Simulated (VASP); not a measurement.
Here is a VASP 6.6.1 calculation.

File INCAR:

```
ALGO     = Normal         # electronic algorithm
EDIFF    = 1E-6           # SCF threshold, eV
ENCUT    = 400            # plane-wave cutoff, eV
GGA      = PE             # functional
GGA_COMPAT= F            
ISIF     = 2              # what is computed and relaxed
ISMEAR   = -1             # smearing method
LASPH    = T              # aspherical terms in the spheres
LCHARG   = F              # write CHGCAR
LREAL    = F              # projectors in reciprocal space
LWAVE    = F              # write WAVECAR
NBANDS   = 44             # bands
NELM     = 120            # most SCF steps
PREC     = Accurate       # precision mode
SIGMA    = 0.05           # smearing width, eV
```

The input KPOINTS:

```
k-points
0
Gamma
  4 4 1
```

Contents of POSCAR:

```
YAuS2
1.0
    1.9698190000      3.4001230000     -0.0463570000
   -2.2681190000      3.5723470000      0.0032220000
   -0.1714040000     -0.0860960000     14.0987370000
Au Y S
2 2 4
Direct
    0.4177427899      0.2644860231      0.2506704060
    0.6128078459      0.7833820724      0.7646191199
    0.9821084214      0.0267391933      0.9823117097
   -0.0080140533      0.0316414270      0.5095636257
    0.3703323142      0.2677876349      0.0953560367
    0.6963888481      0.6720210731      0.6017608702
    0.3537012175      0.3360185188      0.4243564424
    0.6550056709      0.7177857401      0.9315018354
```

Potentials or basis: VASP PAW PBE potentials, release 64 (Au, Y_sv, S).

The run is started by

```sh
$ cat potpaw_PBE.64/Au/POTCAR potpaw_PBE.64/Y_sv/POTCAR potpaw_PBE.64/S/POTCAR > POTCAR
$ mpirun -np 1 vasp_std > vasp.out
```

(1) Estimate the largest force.

(2) Estimate the pressure.

Results:

(1) 4.526 eV/Å.

(2) 6.2 GPa.

Caveat: the k points lie up to 0.45 Å⁻¹ apart; forces of over 1 eV/Å act on the atoms, so gaps and moduli don't describe the material at rest.

Time and hardware: the PBE single point behind this (8 atoms in its input) took 77 s of wall time on one MPI rank of Intel Xeon 8481C. The host was shared with other jobs.
